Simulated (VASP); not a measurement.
# InGa3P4 (P-43m) in VASP: further runs, part 2 of 2

VASP 6.6.1. Earlier steps stand in the parts before.

### Step 3. Single point, r2SCAN (20.27 Å³/atom)

This run uses another cell than the first one, of 20.27 Å³/atom.

Input file POSCAR:

```
InGa3P4
1.0
    5.4528329159      0.0000000000      0.0000000000
    0.0000000000      5.4528329159      0.0000000000
    0.0000000000      0.0000000000      5.4528329159
Ga P In
3 4 1
Direct
    0.5000000000      0.0000000000      0.0000000000
    0.0000000000      0.5000000000      0.0000000000
    0.0000000000      0.0000000000      0.5000000000
    0.7602244756      0.2397755244      0.2397755244
    0.2397755244      0.7602244756      0.2397755244
    0.2397755244      0.2397755244      0.7602244756
    0.7602244756      0.7602244756      0.7602244756
    0.5000000000      0.5000000000      0.5000000000
```

Input file INCAR.step1:

```
ALGO = Normal ; EDIFF = 1E-4
ENCUT = 520 ; GGA = PE
ISMEAR = 0 ; LASPH = T
LCHARG = F ; LREAL = F
LWAVE = T ; NBANDS = 46
NELM = 100 ; PREC = Accurate
SIGMA = 0.01
```

Input file INCAR.step2:

```
ALGO = Normal ; EDIFF = 1E-6
ENCUT = 520 ; ISIF = 2
ISMEAR = 0 ; ISTART = 1
LASPH = T ; LCHARG = F
LMIXTAU = T ; LREAL = F
LWAVE = F ; METAGGA = R2SCAN
NBANDS = 46 ; NELM = 100
PREC = Accurate ; SIGMA = 0.01
```

Input file KPOINTS:

```
k-points
0
Gamma
  4 4 4
```

Potentials or basis: VASP PAW PBE potentials, release 64 (Ga_d, P, In_d).

The run is started by

```console
$ cat potpaw_PBE.64/Ga_d/POTCAR potpaw_PBE.64/P/POTCAR potpaw_PBE.64/In_d/POTCAR > POTCAR
$ cp INCAR.step1 INCAR
$ mpirun -np 1 vasp_std > vasp.out
$ cp INCAR.step2 INCAR
$ mpirun -np 1 vasp_std > vasp.out
```

OUTCAR:

```text
EDIFF = 1E-6
   ENCUT = 520
   ISIF = 2
   ISMEAR = 0
   ISTART = 1
   LASPH = T
   LREAL = F
   METAGGA = R2SCAN
   NELM = 100
   PREC = Accurate

 ion  position               nearest neighbor table
   1  0.500  0.000  0.000-   4 2.33   5 2.33   6 2.33   7 2.33
   2  0.000  0.500  0.000-   4 2.33   5 2.33   6 2.33   7 2.33
   3  0.000  0.000  0.500-   4 2.33   5 2.33   6 2.33   7 2.33
   4  0.760  0.240  0.240-   1 2.33   2 2.33   3 2.33   8 2.46
   5  0.240  0.760  0.240-   1 2.33   2 2.33   3 2.33   8 2.46
   6  0.240  0.240  0.760-   1 2.33   2 2.33   3 2.33   8 2.46
   7  0.760  0.760  0.760-   1 2.33   2 2.33   3 2.33   8 2.46
   8  0.500  0.500  0.500-   4 2.46   5 2.46   6 2.46   7 2.46

  LATTYP: Found a simple cubic cell.
 ALAT       =     5.4528329159

  Lattice vectors:

 A1 = (   5.4528329159,   0.0000000000,   0.0000000000)
 A2 = (   0.0000000000,   5.4528329159,   0.0000000000)
 A3 = (   0.0000000000,   0.0000000000,   5.4528329159)

Analysis of symmetry for initial positions (statically):
=====================================================================
 Subroutine PRICEL returns:
[... 176 lines left out ...]
 k-point     1 :       0.0000    0.0000    0.0000
  band No.  band energies     occupation
      1      -9.9971      2.00000
      2      -9.9971      2.00000
      3      -9.9971      2.00000
      4      -9.8547      2.00000
      5      -9.8547      2.00000
      6      -9.8547      2.00000
[... 479 lines left out ...]
     45      10.4448      0.00000
     46      10.4455      0.00000

------------------------ aborting loop because EDIFF is reached ----------------------------------------

  FORCE on cell =-STRESS in cart. coord.  units (eV):
  Direction    XX          YY          ZZ          XY          YZ          ZX
  --------------------------------------------------------------------------------------
  -------------------------------------------------------------------------------------
  Total        5.8399752      5.8399752      5.8399752      0.0000000     -0.0000000      0.0000000
  in kB       57.7105239     57.7105239     57.7105239      0.0000000     -0.0000000      0.0000000
  external PRESSURE =      57.7105239 kB  Pullay stress =       0.0000000 kB

 VOLUME and BASIS-vectors are now :
 -----------------------------------------------------------------------------
  energy-cutoff  :      520.00
  volume of cell :      162.13
      direct lattice vectors                 reciprocal lattice vectors
     5.452832916  0.000000000  0.000000000     0.183390912  0.000000000  0.000000000
     0.000000000  5.452832916  0.000000000     0.000000000  0.183390912  0.000000000
     0.000000000  0.000000000  5.452832916     0.000000000  0.000000000  0.183390912

 POSITION                                       TOTAL-FORCE (eV/Angst)
 -----------------------------------------------------------------------------------
      2.72642      0.00000      0.00000        -0.000000     -0.000000      0.000000
      0.00000      2.72642      0.00000        -0.000000     -0.000000      0.000000
      0.00000      0.00000      2.72642         0.000000     -0.000000      0.000000
      4.14538      1.30746      1.30746         0.034729     -0.034729     -0.034729
      1.30746      4.14538      1.30746        -0.034729      0.034729     -0.034729
      1.30746      1.30746      4.14538        -0.034729     -0.034729      0.034729
      4.14538      4.14538      4.14538         0.034729      0.034729      0.034729
      2.72642      2.72642      2.72642         0.000000      0.000000      0.000000
 -----------------------------------------------------------------------------------
    total drift:                                0.000000      0.000000     -0.000000

  FREE ENERGIE OF THE ION-ELECTRON SYSTEM (eV)
  ---------------------------------------------------
  free  energy   TOTEN  =       -96.3141688267 eV

  energy  without entropy=      -96.3141688267  energy(sigma->0) =      -96.31416883
```

OUTCAR.step1:

```text
EDIFF = 1E-4
   ENCUT = 520
   GGA = PE
   ISMEAR = 0
[... 718 lines left out ...]
      1.30746      4.14538      1.30746        -0.037335      0.037335     -0.037335
      1.30746      1.30746      4.14538        -0.037335     -0.037335      0.037335
      4.14538      4.14538      4.14538         0.037335      0.037335      0.037335
      2.72642      2.72642      2.72642         0.000000      0.000000      0.000000
 -----------------------------------------------------------------------------------
    total drift:                                0.000000      0.000000     -0.000000

  FREE ENERGIE OF THE ION-ELECTRON SYSTEM (eV)
  ---------------------------------------------------
  free  energy   TOTEN  =       -35.2564074989 eV

  energy  without entropy=      -35.2564074989  energy(sigma->0) =      -35.25640750
```

Wall time 2.9 min (1 thread of Intel Xeon 6975P-C (Granite Rapids), shared host); peak memory 0.32 GiB.

Results:

```yaml
Free_energy: -96.3142 eV
Pressure: 5.8 GPa
Largest_force: 0.060 eV/Å
Band_gap_on_the_k_mesh: 1.77 eV
```

Forces on the atoms (eV/Å):
```
Ga   0.000  0.000  0.000
Ga   0.000  0.000  0.000
Ga   0.000  0.000  0.000
P    0.035 -0.035 -0.035
P   -0.035  0.035 -0.035
P   -0.035 -0.035  0.035
P    0.035  0.035  0.035
In   0.000  0.000  0.000
```

Levels at points of the mesh, in eV from the valence-band top:
| k point | band 33 | band 34 | band 35 | band 36 | band 37 | band 38 | band 39 | band 40 |
| --- | --- | --- | --- | --- | --- | --- | --- | --- |
| (0.00, 0.00, 0.00) | -2.84 | 0.00 | 0.00 | 0.00 | 1.77 | 1.84 | 1.84 | 1.84 |
| (0.50, 0.00, 0.00) | -2.01 | -2.01 | -1.56 | -1.56 | 2.43 | 2.45 | 3.92 | 4.22 |
| (0.50, 0.50, 0.00) | -1.70 | -1.30 | -1.09 | -1.09 | 3.24 | 3.24 | 3.82 | 3.95 |
| (0.50, 0.50, 0.50) | -1.34 | -0.88 | -0.88 | -0.88 | 1.95 | 1.95 | 1.95 | 2.61 |

Caveat: the cell stands under pressure; the PAW data sets were made with another functional, which shifts forces and pressure a little; spin-orbit coupling is left out, which moves the levels of the heavy elements. A k mesh can miss the band edges.

### Step 4. Single point, r2SCAN (20.91 Å³/atom)

This run uses another cell than the first one, of 20.91 Å³/atom.

Changes to POSCAR since step 3:

```diff
@@ -2,5 +2,5 @@
 1.0
-    5.4528329159      0.0000000000      0.0000000000
-    0.0000000000      5.4528329159      0.0000000000
-    0.0000000000      0.0000000000      5.4528329159
+    5.5102353754      0.0000000000      0.0000000000
+    0.0000000000      5.5102353754      0.0000000000
+    0.0000000000      0.0000000000      5.5102353754
 Ga P In
```

Input file INCAR.step1:

```
PREC     = Accurate       # precision mode
ENCUT    = 520            # plane-wave cutoff, eV
ISMEAR   = 0              # smearing method
SIGMA    = 0.01           # smearing width, eV
LREAL    = False          # projectors in reciprocal space
LASPH    = True           # aspherical terms in the spheres
NELM     = 80             # most SCF steps
NBANDS   = 46             # bands
GGA      = PE             # functional
ALGO     = Normal         # electronic algorithm
EDIFF    = 1E-4           # SCF threshold, eV
LWAVE    = True           # write WAVECAR
LCHARG   = False          # write CHGCAR
```

Input file INCAR.step2:

```
PREC     = Accurate       # precision mode
ENCUT    = 520            # plane-wave cutoff, eV
EDIFF    = 1E-7           # SCF threshold, eV
ISMEAR   = 0              # smearing method
SIGMA    = 0.01           # smearing width, eV
LREAL    = False          # projectors in reciprocal space
LASPH    = True           # aspherical terms in the spheres
NELM     = 80             # most SCF steps
ALGO     = Normal         # electronic algorithm
ISIF     = 2              # what is computed and relaxed
LWAVE    = False          # write WAVECAR
LCHARG   = False          # write CHGCAR
METAGGA  = R2SCAN         # meta-GGA
LMIXTAU  = True         
NBANDS   = 46             # bands
ISTART   = 1
```

Input file KPOINTS:

```
regular mesh
0
Gamma
  4 4 4
```

The run is started by

```console
$ cat potpaw_PBE.64/Ga_d/POTCAR potpaw_PBE.64/P/POTCAR potpaw_PBE.64/In_d/POTCAR > POTCAR
$ cp INCAR.step1 INCAR
$ mpirun -np 1 vasp_std > vasp.out
$ cp INCAR.step2 INCAR
$ mpirun -np 1 vasp_std > vasp.out
```

Run time: 3.7 min. Hardware: 1 thread of Intel Xeon 6975P-C (Granite Rapids), shared host; peak memory 0.33 GiB.

It converged, with:

```
Free energy            : -96.4483 eV
Pressure               : 2.6 GPa
Largest force          : 0.023 eV/Å
Band gap on the k mesh : 1.70 eV
```

Forces on the atoms (eV/Å):
```
Ga   0.000  0.000  0.000
Ga   0.000  0.000  0.000
Ga   0.000  0.000  0.000
P    0.013 -0.013 -0.013
P   -0.013  0.013 -0.013
P   -0.013 -0.013  0.013
P    0.013  0.013  0.013
In   0.000  0.000  0.000
```

Levels at points of the mesh, in eV from the valence-band top:
| k point | band 34 | band 35 | band 36 | band 37 | band 38 | band 39 |
| --- | --- | --- | --- | --- | --- | --- |
| (0.00, 0.00, 0.00) | 0.00 | 0.00 | 0.00 | 1.70 | 1.90 | 1.90 |
| (0.50, 0.00, 0.00) | -1.93 | -1.49 | -1.49 | 2.47 | 2.48 | 3.86 |
| (0.50, 0.50, 0.00) | -1.25 | -1.04 | -1.04 | 3.19 | 3.19 | 3.78 |
| (0.50, 0.50, 0.50) | -0.85 | -0.85 | -0.85 | 1.86 | 1.86 | 1.86 |

Caveat: the PAW data sets were made with another functional, which shifts forces and pressure a little; spin-orbit coupling is left out, which moves the levels of the heavy elements. A k mesh can miss the band edges.

### Step 5. Single point, r2SCAN

This run uses another cell than the first one, of 21.56 Å³/atom.

Changes to POSCAR since step 4:

```diff
@@ -2,5 +2,5 @@
 1.0
-    5.5102353754      0.0000000000      0.0000000000
-    0.0000000000      5.5102353754      0.0000000000
-    0.0000000000      0.0000000000      5.5102353754
+    5.5664661507      0.0000000000      0.0000000000
+    0.0000000000      5.5664661507      0.0000000000
+    0.0000000000      0.0000000000      5.5664661507
 Ga P In
```

Input file INCAR.step1:

```
SYSTEM = InGa3P4
PREC = Accurate
ENCUT = 520
ISMEAR = 0
SIGMA = 0.01
LREAL = .FALSE.
LASPH = .TRUE.
NELM = 60
NBANDS = 46
GGA = PE
ALGO = Normal
EDIFF = 1E-4
LWAVE = .TRUE.
LCHARG = .FALSE.
```

Input file INCAR.step2:

```
SYSTEM = InGa3P4
PREC = Accurate
ENCUT = 520
EDIFF = 1E-6
ISMEAR = 0
SIGMA = 0.01
LREAL = .FALSE.
LASPH = .TRUE.
NELM = 60
ALGO = Normal
ISIF = 2
LWAVE = .FALSE.
LCHARG = .FALSE.
METAGGA = R2SCAN
LMIXTAU = .TRUE.
NBANDS = 46
ISTART = 1
```

Input file KPOINTS:

```
regular mesh
0
G
  4 4 4
  0 0 0
```

The run is started by

```console
$ cat potpaw_PBE.64/Ga_d/POTCAR potpaw_PBE.64/P/POTCAR potpaw_PBE.64/In_d/POTCAR > POTCAR
$ cp INCAR.step1 INCAR
$ mpirun -np 1 vasp_std > vasp.out
$ cp INCAR.step2 INCAR
$ mpirun -np 1 vasp_std > vasp.out
```

It took 2.8 min on 1 thread of Intel Xeon 6975P-C (Granite Rapids), shared host; peak memory 0.32 GiB.

Results (log left out):

- Free energy: -96.4875 eV
- Pressure: -0.1 GPa
- Largest force: 0.010 eV/Å
- Band gap on the k mesh: 1.59 eV

Forces in eV/Å, atoms in the order of the input:
```
Ga   0.000  0.000  0.000
Ga   0.000  0.000  0.000
Ga   0.000  0.000  0.000
P   -0.006  0.006  0.006
P    0.006 -0.006  0.006
P    0.006  0.006 -0.006
P   -0.006 -0.006 -0.006
In   0.000  0.000  0.000
```

Levels at points of the mesh, in eV from the valence-band top:
```tsv
k point	band 33	band 34	band 35	band 36	band 37	band 38	band 39	band 40
(0.00, 0.00, 0.00)	-2.62	0.00	0.00	0.00	1.59	1.96	1.96	1.96
(0.50, 0.00, 0.00)	-1.85	-1.85	-1.43	-1.43	2.50	2.50	3.79	4.07
(0.50, 0.50, 0.00)	-1.56	-1.20	-1.00	-1.00	3.13	3.13	3.73	3.80
(0.50, 0.50, 0.50)	-1.23	-0.81	-0.81	-0.81	1.77	1.77	1.77	2.40
```

Caveat: the PAW data sets were made with another functional, which shifts forces and pressure a little; spin-orbit coupling is left out, which moves the levels of the heavy elements. A k mesh can miss the band edges.

### Step 6. Single point, r2SCAN (22.21 Å³/atom)

This run uses another cell than the first one, of 22.21 Å³/atom.

Changes to POSCAR since step 5:

```diff
@@ -2,5 +2,5 @@
 1.0
-    5.5664661507      0.0000000000      0.0000000000
-    0.0000000000      5.5664661507      0.0000000000
-    0.0000000000      0.0000000000      5.5664661507
+    5.6215832615      0.0000000000      0.0000000000
+    0.0000000000      5.6215832615      0.0000000000
+    0.0000000000      0.0000000000      5.6215832615
 Ga P In
```

Input file INCAR.step1:

```
SYSTEM = InGa3P4
ALGO = Normal
EDIFF = 1E-4
ENCUT = 520
GGA = PE
ISMEAR = 0
LASPH = .TRUE.
LCHARG = .FALSE.
LREAL = .FALSE.
LWAVE = .TRUE.
NBANDS = 46
NELM = 80
PREC = Accurate
SIGMA = 0.01
```

Input file INCAR.step2:

```
SYSTEM = InGa3P4
ALGO = Normal
EDIFF = 1E-6
ENCUT = 520
ISIF = 2
ISMEAR = 0
ISTART = 1
LASPH = .TRUE.
LCHARG = .TRUE.
LELF = .TRUE.
LMIXTAU = .TRUE.
LREAL = .FALSE.
LVHAR = .TRUE.
LWAVE = .FALSE.
METAGGA = R2SCAN
NBANDS = 46
NELM = 80
PREC = Accurate
SIGMA = 0.01
```

Input file KPOINTS:

```
k-points
0
G
  4 4 4
  0 0 0
```

Potentials or basis: VASP PAW PBE potentials, release 64 (Ga_d, P, In_d).

The run is started by

```console
$ cat potpaw_PBE.64/Ga_d/POTCAR potpaw_PBE.64/P/POTCAR potpaw_PBE.64/In_d/POTCAR > POTCAR
$ cp INCAR.step1 INCAR
$ mpirun -np 1 vasp_std > vasp.out
$ cp INCAR.step2 INCAR
$ mpirun -np 1 vasp_std > vasp.out
```

Run time: 2.8 min. Hardware: 1 thread of Intel Xeon 6975P-C (Granite Rapids), shared host; peak memory 0.32 GiB.

The run converged. Its results:

| Property | Result |
| --- | --- |
| Free energy | -96.4467 eV |
| Pressure | -2.4 GPa |
| Largest force | 0.038 eV/Å |
| Band gap on the k mesh | 1.45 eV |

Forces on the atoms (eV/Å):
```
Ga   0.000  0.000  0.000
Ga   0.000  0.000  0.000
Ga   0.000  0.000  0.000
P   -0.022  0.022  0.022
P    0.022 -0.022  0.022
P    0.022  0.022 -0.022
P   -0.022 -0.022 -0.022
In   0.000  0.000  0.000
```

Levels at points of the mesh, in eV from the valence-band top:
```csv
k point,band 33,band 34,band 35,band 36,band 37,band 38,band 39,band 40
"(0.00, 0.00, 0.00)",-2.52,0.00,0.00,0.00,1.45,2.01,2.01,2.01
"(0.50, 0.00, 0.00)",-1.77,-1.77,-1.37,-1.37,2.51,2.53,3.72,3.98
"(0.50, 0.50, 0.00)",-1.51,-1.15,-0.96,-0.96,3.08,3.08,3.67,3.71
"(0.50, 0.50, 0.50)",-1.18,-0.78,-0.78,-0.78,1.68,1.68,1.68,2.29
```

Caveat: the PAW data sets were made with another functional, which shifts forces and pressure a little; spin-orbit coupling is left out, which moves the levels of the heavy elements.

### Step 7. Summary

| level | cell | gap on the mesh (eV) | pressure (GPa) | largest force (eV/Å) |
| --- | --- | --- | --- | --- |
| PBE | a = 5.730 Å, 8 atoms, atomic positions A | 0.68 | -3.7 | 0.06 |
| r2SCAN | a = 5.453 Å, 8 atoms, atomic positions B | 1.77 | 5.8 | 0.06 |
| r2SCAN | a = 5.510 Å, 8 atoms, atomic positions B | 1.70 | 2.6 | 0.02 |
| r2SCAN | a = 5.566 Å, 8 atoms, atomic positions B | 1.59 | -0.1 | 0.01 |
| r2SCAN | a = 5.622 Å, 8 atoms, atomic positions B | 1.45 | -2.4 | 0.04 |

Alike in all rows: task single point; potentials or basis VASP PAW PBE potentials, release 64 (Ga_d, P, In_d); no spin polarisation; k mesh 4 × 4 × 4; cutoff (eV) 520; smearing gaussian 0.01 eV.

Caveats: spin-orbit coupling is left out, which moves the levels of the heavy elements; the PAW data sets were made with another functional, which shifts forces and pressure a little (at least some runs); the cell stands under tension (at least some runs); semilocal functionals underestimate gaps, and a narrow one can read as zero (at least some runs); the cell stands under pressure (at least some runs).

Total energies depend on the potentials used, so only differences within one code and one set of settings carry meaning.
